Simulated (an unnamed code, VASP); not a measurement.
## One calculation of Se, two programs

```
CELL_PARAMETERS angstrom
3.76442 0.00000 0.00000
-1.88221 3.26009 0.00000
0.00000 0.00000 5.18361
ATOMIC_POSITIONS crystal
Se 0.26108 0.00000 0.33333
Se 0.00000 0.26108 0.66667
Se 0.73892 0.73892 0.00000
```

Alike in both runs: task single point; functional PBEsol; dispersion D3(BJ); k mesh 12 × 12 × 8; occupations gaussian, width 0.03 eV; no spin polarisation.

```csv
,VASP,unnamed code
version,VASP 6.6.1,unnamed code
potentials or method,"VASP PAW PBE potentials, release 64 (Se)","scalar-relativistic, plane waves, PAW"
plane-wave cutoff (eV),520,420
valence electrons in the cell,18,48
```

|  | VASP | unnamed code | unnamed code less VASP |
| --- | --- | --- | --- |
| gap on the k mesh at the Fermi level (eV) | none | none | - |
| pressure (GPa) | 3.9 | 3.6 | -0.24 |
| traceless stress, the component that is largest in VASP (GPa) | -0.06 | -0.16 | -0.107 |
| rms of the force components (eV/Å) | 0.187 | 0.169 | -0.0180 |

VASP's potentials were made for PBE, not for PBEsol. Atom by atom the forces differ by 0.018 eV/Å (rms over components). A gap of «none» marks a metal or a gap that the smearing closes. VASP's potentials hold 18 valence electrons a cell and the unnamed code's 48, so a difference there can come from the potentials and not from the codes.

Time and hardware:

- unnamed code: 9.4 s of wall time on 1 thread of an Intel Xeon 6975P-C (Granite Rapids), started by `dft run input.yaml --threads 1 --pin off --max-ram 2048MiB --backend cpu --events-out ev --progress --plain --runs-dir out`.

Each run was timed once on a shared host, so it is rough. A run may also have computed things that aren't shown. The unnamed code was a development build. These times show the scale of the cost.
